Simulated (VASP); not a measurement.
A run of VASP 6.6.1 is set up as follows.

File INCAR:

```
  PREC = Accurate
  ENCUT = 450
  EDIFF = 1E-7
  ISMEAR = 0
  SIGMA = 0.1
  LREAL = False
  LASPH = True
  NELM = 120
  ALGO = Normal
  ISIF = 2
  LWAVE = False
  LCHARG = False
  GGA = B5
  ALDAX = 1.0
  AGGAX = 1.0
  AGGAC = 1.0
  ALDAC = 0.0
  IBRION = 2
  NSW = 50
  EDIFFG = -0.007
  GGA_COMPAT = False
  NELMIN = 4
```

KPOINTS

```
regular mesh
0
Gamma
  8 8 8
```

Contents of POSCAR:

```
NaB
1.0
    0.0000000000      2.6838690000      2.6838690000
    2.6838690000      0.0000000000      2.6838690000
    2.6838690000      2.6838690000      0.0000000000
Na B
1 1
Direct
    0.0000000000      0.0000000000      0.0000000000
    0.5000000000      0.5000000000      0.5000000000
```

Potentials or basis: VASP PAW PBE potentials, release 64 (Na_pv, B).

The run is started by

```console
$ cat potpaw_PBE.64/Na_pv/POTCAR potpaw_PBE.64/B/POTCAR > POTCAR
$ mpirun -np 1 vasp_std > vasp.out
```

Question: What does it give for the band gap on the k mesh?

Answer: Zero (bands 5 and 6 overlap by 2.73 eV).

Final structure:
```
Na B
1.0
     0.00000    2.68387    2.68387
     2.68387    0.00000    2.68387
     2.68387    2.68387    0.00000
Na B
1 1
Direct
  0.00000 0.00000 0.00000
  0.50000 0.50000 0.50000
```

Caveat: the relaxation stopped at its first step, so nothing moved.

Timing: the BLYP relaxation behind this (2 atoms in its input) took 25 s of wall time on one MPI rank of Intel Xeon (Emerald Rapids). The host was shared with other jobs, which can slow a run.
